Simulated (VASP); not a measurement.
# BaMg3F8 (Cmmm) in VASP: settings compared

The runs below take BaMg3F8 through single point, with PBEsol, PBE.

Program: VASP 6.6.1. These are calculated values, not measurements. Logs are shortened: lines on timing, memory, paths and dates and some standing lists are left out, and cuts for length are marked.

## (1) The cell of the first run

The structure is orthorhombic, space group Cmmm (No. 65). The conventional cell has a = 7.734 Å, b = 11.061 Å, c = 3.429 Å, α = 90.00°, β = 90.00°, γ = 90.00°. Ba (site symmetry mmm) has 8 F at 2.54 to 2.55 Å and 2 Ba at 3.43 Å within 3.5 Å. Within 2.8 Å of F (site symmetry m2m) lie 4 Mg at 2.08 to 2.50 Å and 6 F at 2.36 to 2.52 Å. F (site symmetry m2m) has 2 Mg at 2.12 Å and 5 F at 2.46 to 2.70 Å and 2 Ba at 2.55 Å within 2.8 Å. F (site symmetry m) has 3 Mg at 2.13 to 2.36 Å and 5 F at 2.52 to 2.70 Å and 1 Ba at 2.54 Å within 2.8 Å. Mg (site symmetry 2/m) has 8 F at 2.12 to 2.50 Å within 2.8 Å. Mg (site symmetry mmm) has 8 F at 2.08 to 2.36 Å within 2.8 Å.

## (2) Single point, PBEsol

Input file INCAR:

```
SYSTEM = BaMg3F8
PREC = Accurate
ENCUT = 600
EDIFF = 1E-6
ISMEAR = -1
SIGMA = 0.02
LREAL = .False.
LASPH = .True.
NELM = 120
ALGO = Normal
ISIF = 2
LWAVE = .False.
LCHARG = .False.
GGA = PS
NBANDS = 48
GGA_COMPAT = .False.
```

Input file KPOINTS:

```
regular mesh
0
Gamma
  4 4 6
  0 0 0
```

Input file POSCAR:

```
BaMg3F8
1.0
    3.8670070048     -5.5304495063      0.0000000000
    3.8670070048      5.5304495063      0.0000000000
    0.0000000000      0.0000000000      3.4290913954
Ba F Mg
1 8 3
Direct
    0.0000000000      0.0000000000      0.0000000000
    0.3933931692      0.6066068308      0.5000000000
    0.1708485010      0.8291514990      0.5000000000
    0.8717326827      0.5986274934      0.0000000000
    0.5986274934      0.8717326827      0.0000000000
    0.4013725066      0.1282673173      0.0000000000
    0.1282673173      0.4013725066      0.0000000000
    0.8291514990      0.1708485010      0.5000000000
    0.6066068308      0.3933931692      0.5000000000
    0.5000000000      0.0000000000      0.5000000000
    0.0000000000      0.5000000000      0.5000000000
    0.5000000000      0.5000000000      0.0000000000
```

Potentials or basis: VASP PAW PBE potentials, release 64 (Ba_sv, F, Mg).

Started as:

```
$ cat potpaw_PBE.64/Ba_sv/POTCAR potpaw_PBE.64/F/POTCAR potpaw_PBE.64/Mg/POTCAR > POTCAR
$ mpirun -np 1 vasp_std > vasp.out
```

OUTCAR:

```text
SYSTEM = BaMg3F8
   PREC = Accurate
   ENCUT = 600
   EDIFF = 1E-6
   ISMEAR = -1
   LREAL = .False.
   LASPH = .True.
   NELM = 120
   ISIF = 2
   GGA = PS

 ion  position               nearest neighbor table
   1  0.000  0.000  0.000-   4 2.54   5 2.54   6 2.54   7 2.54   3 2.55   8 2.55   3 2.55   8 2.55
                            10 3.78  11 3.78  10 3.78  11 3.78  11 3.78  11 3.78  10 3.78  10 3.78
   2  0.393  0.607  0.500-  12 2.08  12 2.08  10 2.50  11 2.50
   3  0.171  0.829  0.500-  10 2.12  11 2.12   1 2.55   1 2.55
   4  0.872  0.599  0.000-  11 2.13  11 2.13  12 2.36   1 2.54
   5  0.599  0.872  0.000-  10 2.13  10 2.13  12 2.36   1 2.54
   6  0.401  0.128  0.000-  10 2.13  10 2.13  12 2.36   1 2.54
   7  0.128  0.401  0.000-  11 2.13  11 2.13  12 2.36   1 2.54
   8  0.829  0.171  0.500-  10 2.12  11 2.12   1 2.55   1 2.55
   9  0.607  0.393  0.500-  12 2.08  12 2.08  10 2.50  11 2.50
  10  0.500  0.000  0.500-   3 2.12   8 2.12   6 2.13   5 2.13   5 2.13   6 2.13   2 2.50   9 2.50
                             1 3.78   1 3.78   1 3.78   1 3.78
  11  0.000  0.500  0.500-   3 2.12   8 2.12   7 2.13   4 2.13   4 2.13   7 2.13   2 2.50   9 2.50
                             1 3.78   1 3.78   1 3.78   1 3.78
  12  0.500  0.500  0.000-   2 2.08   9 2.08   2 2.08   9 2.08   7 2.36   4 2.36   5 2.36   6 2.36
                             1 3.87   1 3.87

  LATTYP: Found a base centered orthorhombic cell.
 ALAT       =     7.7340140096
 B/A-ratio  =     1.4301627847
 C/A-ratio  =     0.4433779653

  Lattice vectors:

 A1 = (   3.8670070048,  -5.5304495063,   0.0000000000)
 A2 = (   3.8670070048,   5.5304495063,   0.0000000000)
 A3 = (   0.0000000000,   0.0000000000,   3.4290913954)

Analysis of symmetry for initial positions (statically):
=====================================================================
 Subroutine PRICEL returns:
 Original cell was already a primitive cell.

 Routine SETGRP: Setting up the symmetry group for a
 base centered orthorhombic supercell.

 Subroutine GETGRP returns: Found  8 space group operations
 (whereof  8 operations were pure point group operations)
 out of a pool of  8 trial point group operations.

The static configuration has the point symmetry D_2h.

Analysis of symmetry for dynamics (positions and initial velocities):
=====================================================================
 Subroutine PRICEL returns:
 Original cell was already a primitive cell.

 Routine SETGRP: Setting up the symmetry group for a
 base centered orthorhombic supercell.

 Subroutine GETGRP returns: Found  8 space group operations
 (whereof  8 operations were pure point group operations)
 out of a pool of  8 trial point group operations.

The dynamic configuration has the point symmetry D_2h.

 Subroutine INISYM returns: Found  8 space group operations
 (whereof  8 operations are pure point group operations),
 and found     1 'primitive' translations

----------------------------------------------------------------------------------------

                                     Primitive cell

  volume of cell :     146.6711

  direct lattice vectors                    reciprocal lattice vectors
     3.867007005 -5.530449506  0.000000000     0.129298964 -0.090408564  0.000000000
     3.867007005  5.530449506  0.000000000     0.129298964  0.090408564  0.000000000
     0.000000000  0.000000000  3.429091395     0.000000000  0.000000000  0.291622440

  length of vectors
     6.748304596  6.748304596  3.429091395     0.157771768  0.157771768  0.291622440

  position of ions in fractional coordinates (direct lattice)
     0.000000000  0.000000000  0.000000000
     0.393393169  0.606606831  0.500000000
     0.170848501  0.829151499  0.500000000
     0.871732683  0.598627493  0.000000000
     0.598627493  0.871732683  0.000000000
     0.401372507  0.128267317  0.000000000
     0.128267317  0.401372507  0.000000000
     0.829151499  0.170848501  0.500000000
     0.606606831  0.393393169  0.500000000
     0.500000000  0.000000000  0.500000000
     0.000000000  0.500000000  0.500000000
     0.500000000  0.500000000  0.000000000

  ion indices of the primitive-cell ions
   primitive index   ion index
                 1           1
                 2           2
                 3           3
                 4           4
                 5           5
                 6           6
                 7           7
                 8           8
                 9           9
                10          10
                11          11
                12          12

----------------------------------------------------------------------------------------

 KPOINTS: regular mesh

Automatic generation of k-mesh.
 Grid dimensions read from file:
 generate k-points for:    4    4    6

 Generating k-lattice:

  Cartesian coordinates                     Fractional coordinates (reciprocal lattice)
     0.032324741 -0.022602141  0.000000000     0.250000000  0.000000000  0.000000000
     0.032324741  0.022602141  0.000000000     0.000000000  0.250000000  0.000000000
     0.000000000  0.000000000  0.048603740     0.000000000  0.000000000  0.166666667

  Length of vectors
     0.039442942  0.039442942  0.048603740

  Shift w.r.t. Gamma in fractional coordinates (k-lattice)
     0.000000000  0.000000000  0.000000000

 Subroutine IBZKPT returns following result:
 ===========================================

 Found     28 irreducible k-points:

 Following reciprocal coordinates:
            Coordinates               Weight
  0.000000  0.000000  0.000000      1.000000
  0.250000  0.000000  0.000000      4.000000
  0.500000  0.000000  0.000000      2.000000
  0.250000  0.250000  0.000000      2.000000
  0.500000  0.250000  0.000000      4.000000
 -0.250000  0.250000  0.000000      2.000000
[... 16 lines left out ...]
  0.250000  0.000000  0.500000      4.000000
  0.500000  0.000000  0.500000      2.000000
 [... further k-points ...]
   k-points           NKPTS =     28   k-points in BZ     NKDIM =     28   number of bands    NBANDS=     48
   number of dos      NEDOS =    301   number of ions     NIONS =     12
   total plane-waves  NPLWV =  81648
   dimension x,y,z NGX =    54 NGY =   54 NGZ =   28
   dimension x,y,z NGXF=   108 NGYF=  108 NGZF=   56
   ions per type =               1   8   3
   NGX,Y,Z   is equivalent  to a cutoff of  13.30, 13.30, 13.57 a.u.
   NGXF,Y,Z  is equivalent  to a cutoff of  26.61, 26.61, 27.15 a.u.
 SYSTEM =  BaMg3F8
   PREC   = accura    normal or accurate (medium, high low for compatibility)
   ISTART =      0    job   : 0-new  1-cont  2-samecut
   ICHARG =      2    charge: 1-file 2-atom 10-const
   ISPIN  =      1    spin polarized calculation?
   LNONCOLLINEAR =      F non collinear calculations
   LSORBIT =      F    spin-orbit coupling
   LASPH  =      T    aspherical Exc in radial PAW
   ENCUT  =  600.0 eV  44.10 Ry    6.64 a.u.  13.48 13.48  6.85*2*pi/ulx,y,z
   NELM   =    120;   NELMIN=  2; NELMDL= -5     # of ELM steps
   EDIFF  = 0.1E-05   stopping-criterion for ELM
   LREAL  =      F    real-space projection
   EDIFFG = 0.1E-04   stopping-criterion for IOM
   NSW    =      0    number of steps for IOM
   IBRION =     -1    ionic relax: 0-MD 1-quasi-New 2-CG
   NFREE  =      0    steps in history (QN), initial steepest desc. (CG)
   ISIF   =      2    stress and relaxation
   ISYM   =      2    0-nonsym 1-usesym 2-fastsym
   POTIM  = 0.5000    time-step for ionic-motion
   TEBEG  =    0.0;   TEEND  =   0.0 temperature during run
   PSTRESS=    0.0 pullay stress
   NELECT =      72.0000    total number of electrons
   NUPDOWN=      -1.0000    fix difference up-down
   EMIN   =  10.00;   EMAX   =-10.00  energy-range for DOS
   EFERMI =   0.00;   METHOD = LEGACY
   ISMEAR =    -1;   SIGMA  =   0.02  broadening in eV -4-tet -1-fermi 0-gaus
   EFERMI_NEDOS =   21; number of points for ismear=-14 and -15
   IALGO  =     38    algorithm
   IMIX   =      4    mixing-type and parameters
     AMIX     =   0.40;   BMIX     =  1.00
     AMIX_MAG =   1.60;   BMIX_MAG =  1.00
  volume/ion in A,a.u.               =      12.22        82.48
  Fermi-wavevector in a.u.,A,eV,Ry     =   1.291430  2.440449 22.691678  1.667791
  Thomas-Fermi vector in A             =   2.423200
   LORBIT       =      0    0 simple, 1 ext, 2 COOP (PROOUT), +10 PAW based schemes
   GGA     = PS    functional components
   LHFCALC =     F    Hartree Fock is set to
   AEXX    =    0.0000 exact exchange contribution
   IVDW    =     0    specifies the selected vdW correction
   LEPSILON=     F    determine dielectric tensor
   LRPA    =     F    only Hartree local field effects (RPA)
 non-spin polarized calculation
  energy-cutoff  :      600.00
  volume of cell :      146.67
 maximum number of plane-waves:      4930
 NGX is ok and might be reduce to    54

 number of electron      71.9999945 magnetization

 Free energy of the ion-electron system (eV)
  ---------------------------------------------------
  ext. energy  EPLUGINS =         0.00000000
  ---------------------------------------------------
  free energy    TOTEN  =       -63.63725821 eV

  energy without entropy =      -63.63725821  energy(sigma->0) =      -63.63725821

 E-fermi :   0.5251     XC(G=0): -10.0467

 val. band max:        0.0409224597   @ k =   0.5000   0.5000   0.0000
 cond. band min:       4.7892695421   @ k =   0.0000   0.0000   0.0000
 fundamental gap:      4.7483470824
 Fermi energy:         0.5251071247

 k-point     1 :       0.0000    0.0000    0.0000
  band No.  band energies     occupation
      1     -24.4553      2.00000
      2     -21.1466      2.00000
      3     -21.0082      2.00000
      4     -20.8091      2.00000
      5     -20.6573      2.00000
      6     -20.6079      2.00000
[... 40 lines left out ...]
     47      11.3770      0.00000
     48      12.5652      0.00000
[... 1171 lines left out ...]
     47      12.2311      0.00000
     48      12.9460      0.00000

 [... further k-points ...]
[... 5 lines left out ...]
  --------------------------------------------------------------------------------------
  -------------------------------------------------------------------------------------
  Total        0.1263291      0.3563583      0.0291919      0.0000000      0.0000000      0.0000000
  in kB        1.3799699      3.8927186      0.3188805      0.0000000      0.0000000      0.0000000
  external PRESSURE =       1.8638563 kB  Pullay stress =       0.0000000 kB

 VOLUME and BASIS-vectors are now :
 -----------------------------------------------------------------------------
  energy-cutoff  :      600.00
  volume of cell :      146.67
      direct lattice vectors                 reciprocal lattice vectors
     3.867007005 -5.530449506  0.000000000     0.129298964 -0.090408564  0.000000000
     3.867007005  5.530449506  0.000000000     0.129298964  0.090408564  0.000000000
     0.000000000  0.000000000  3.429091395     0.000000000  0.000000000  0.291622440

 POSITION                                       TOTAL-FORCE (eV/Angst)
 -----------------------------------------------------------------------------------
      0.00000      0.00000      0.00000         0.000000     -0.000000      0.000000
      3.86701      1.17917      1.71455         0.000000     -0.020150      0.000000
      3.86701      3.64071      1.71455         0.000000     -0.154706      0.000000
      5.68589     -1.51039      0.00000        -0.099241     -0.079025      0.000000
      5.68589      1.51039      0.00000        -0.099241      0.079025      0.000000
      2.04812     -1.51039      0.00000         0.099241     -0.079025      0.000000
      2.04812      1.51039      0.00000         0.099241      0.079025      0.000000
      3.86701     -3.64071      1.71455         0.000000      0.154706      0.000000
      3.86701     -1.17917      1.71455         0.000000      0.020150     -0.000000
      1.93350     -2.76522      1.71455         0.000000     -0.000000      0.000000
      1.93350      2.76522      1.71455         0.000000     -0.000000      0.000000
      3.86701      0.00000      0.00000         0.000000     -0.000000      0.000000
 -----------------------------------------------------------------------------------
    total drift:                                0.000000      0.000000      0.000000

  FREE ENERGIE OF THE ION-ELECTRON SYSTEM (eV)
  ---------------------------------------------------
  free  energy   TOTEN  =       -63.6372582106 eV

  energy  without entropy=      -63.6372582106  energy(sigma->0) =      -63.63725821
```

Run time: 8.1 min. Hardware: 1 thread of Intel Xeon 8259CL, shared host; peak memory 0.4 GiB.

Results:

```yaml
Free_energy: -63.6373 eV
Pressure: 0.2 GPa
Largest_force: 0.155 eV/Å
Band_gap_on_the_k_mesh: 4.75 eV (least direct gap 4.77 eV)
```

Forces on the atoms (eV/Å):
```
Ba   0.000  0.000  0.000
F    0.000 -0.020  0.000
F    0.000 -0.155  0.000
F   -0.099 -0.079  0.000
F   -0.099  0.079  0.000
F    0.099 -0.079  0.000
F    0.099  0.079  0.000
F    0.000  0.155  0.000
F    0.000  0.020  0.000
Mg   0.000  0.000  0.000
Mg   0.000  0.000  0.000
Mg   0.000  0.000  0.000
```

Levels at points of the mesh, in eV from the valence-band top:
| k point | band 33 | band 34 | band 35 | band 36 | band 37 | band 38 | band 39 | band 40 |
| --- | --- | --- | --- | --- | --- | --- | --- | --- |
| (0.00, 0.00, 0.00) | -0.84 | -0.70 | -0.47 | -0.02 | 4.75 | 6.02 | 8.59 | 8.96 |
| (0.50, 0.00, 0.00) | -0.92 | -0.91 | -0.50 | -0.12 | 5.11 | 6.87 | 7.37 | 8.24 |
| (0.50, 0.50, 0.00) | -0.93 | -0.58 | -0.53 | 0.00 | 5.15 | 7.16 | 7.43 | 8.24 |
| (0.00, 0.00, 0.50) | -0.57 | -0.55 | -0.41 | -0.16 | 5.63 | 8.90 | 9.04 | 9.20 |
| (0.50, 0.00, 0.50) | -0.77 | -0.74 | -0.42 | -0.01 | 5.56 | 8.89 | 9.35 | 9.82 |
| (0.50, 0.50, 0.50) | -0.73 | -0.47 | -0.28 | -0.11 | 5.46 | 8.84 | 9.42 | 9.68 |

Caveat: the PAW data sets were made with another functional, which shifts forces and pressure a little; spin-orbit coupling is left out, which moves the levels of the heavy elements.

[end of part 1 of 2]
